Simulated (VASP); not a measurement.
Set up this calculation in VASP 6.6.1, as the native input.

* Task: single point
* Functional: PBE
* Dispersion: D3(BJ)
* Potentials or basis: VASP PAW PBE potentials, release 64 (Al, As)
* Cutoff: 400 eV
* k mesh: 9 × 9 × 1
* Occupations: gaussian, width 0.05 eV
* Spin: no spin polarisation
* Dipole correction: yes
* Further INCAR settings: ALGO = Normal; EDIFF = 1e-06; NBANDS = 16; NELMDL = -8

The structure of AlAs lies in POSCAR:

```
AlAs
1.0
    4.0381638309      0.0000000000      0.0000000000
   -2.0190819154      3.4971524622      0.0000000000
    0.0000000000      0.0000000000     18.4172773539
Al As
2 2
Direct
    0.3333333333      0.6666666667      0.2692384212
    0.4444444444      1.1111111111      0.5205588844
    0.6666666667      0.3333333333      0.2443357894
    0.7777777778      0.7777777778      0.4956562526
```

This cell differs from its parent crystal: layers slid over each other.

These files were run (other wordings do the same):

INCAR

```
SYSTEM = AlAs
PREC     = Accurate       ! precision mode
ENCUT    = 400            ! plane-wave cutoff, eV
EDIFF    = 1E-6           ! SCF threshold, eV
ISMEAR   = 0              ! smearing method
SIGMA    = 0.05           ! smearing width, eV
LREAL    = .FALSE.        ! projectors in reciprocal space
LASPH    = .TRUE.         ! aspherical terms in the spheres
NELM     = 120            ! most SCF steps
ALGO     = Normal         ! electronic algorithm
ISIF     = 2              ! what is computed and relaxed
LWAVE    = .FALSE.        ! write WAVECAR
LCHARG   = .FALSE.        ! write CHGCAR
LDIPOL   = .TRUE.       
IDIPOL   = 3            
DIPOL    = 0.5 0.5 0.382
GGA      = PE             ! functional
IVDW     = 12             ! dispersion correction
NBANDS   = 16             ! bands
GGA_COMPAT= .FALSE.      
NELMDL   = -8
```

KPOINTS

```
Automatic mesh
0
G
  9 9 1
  0 0 0
```

Potentials or basis: VASP PAW PBE potentials, release 64 (Al, As).

The run is started by

```console
$ cat potpaw_PBE.64/Al/POTCAR potpaw_PBE.64/As/POTCAR > POTCAR
$ mpirun -np 1 vasp_std > vasp.out
```

It gave:

```json
{"Largest force": "0.097 eV/Å", "Band gap on the k mesh": "1.02 eV (least direct gap 1.34 eV)", "Dispersion energy per atom": "-0.167 eV"}
```

Caveat: the cell differs from its parent crystal (layers slid over each other).

Run time: 3.4 min on 1 thread of Intel(R) Xeon(R) Processor (Emerald Rapids), with other jobs on the host, peak memory 0.35 GiB.
